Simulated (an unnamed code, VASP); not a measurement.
# One calculation of Ta, two programs

The input INCAR:

```
SYSTEM = Ta
  PREC = Accurate
  ENCUT = 520
  EDIFF = 1E-7
  ISMEAR = -1
  SIGMA = 0.1
  LREAL = .False.
  LASPH = .True.
  NELM = 100
  ALGO = Normal
  ISIF = 2
  LWAVE = .False.
  LCHARG = .True.
  GGA = CA
  LELF = .True.
  LVHAR = .True.
  NBANDS = 12
```

File KPOINTS:

```
Automatic mesh
0
Gamma
  22 22 22
  0 0 0
```

The input POSCAR:

```
Ta
1.0
   -1.6699669884      1.6699669884      1.6699669884
    1.6699669884     -1.6699669884      1.6699669884
    1.6699669884      1.6699669884     -1.6699669884
Ta
1
Direct
    0.0000000000      0.0000000000      0.0000000000
```

Input for the unnamed code:

```yaml
crystal:
  lattice:
    - [-1.6699669881, 1.6699669881, 1.6699669881]
    - [1.6699669881, -1.6699669881, 1.6699669881]
    - [1.6699669881, 1.6699669881, -1.6699669881]
  atoms:
    - { symbol: Ta, position: [0.0, 0.0, 0.0] }
hamiltonian:
  xc: lda
  pseudopotentials:
    kind: paw
    paw:
      Ta: "pseudopotentials/Ta.paw"
basis:
  ecutwfc: 420
  fft_grid_basis: typed
kpoints:
  mp_grid: { grid: [22, 22, 22], shift: [0, 0, 0] }
magnetization:
  spin_polarized: false
scf:
  occupations: { method: fermi_dirac, width: 0.1 }
output:
  stress: true
```

Alike in both runs: task single point; functional LDA; k mesh 22 × 22 × 22; occupations fermi-dirac, width 0.1 eV; no spin polarisation.

```csv
,VASP,unnamed code
version,VASP 6.6.1,unnamed code
potentials or method,"VASP PAW LDA potentials, release 64 (Ta_pv), cutoff 520 eV","plane waves (420 eV) with PAW, scalar-relativistic"
valence electrons in the cell,11,13
```

```tsv
	VASP	unnamed code	unnamed code less VASP
pressure (GPa)	-14.0	-14.6	-0.61
```

LDA's correlation is that of Perdew and Zunger in VASP and of Perdew and Wang (1992) in the unnamed code. VASP's potentials hold 11 valence electrons a cell and the unnamed code's 13, so a difference there can come from the potentials and not from the codes.

Neither program's run includes spin-orbit coupling.
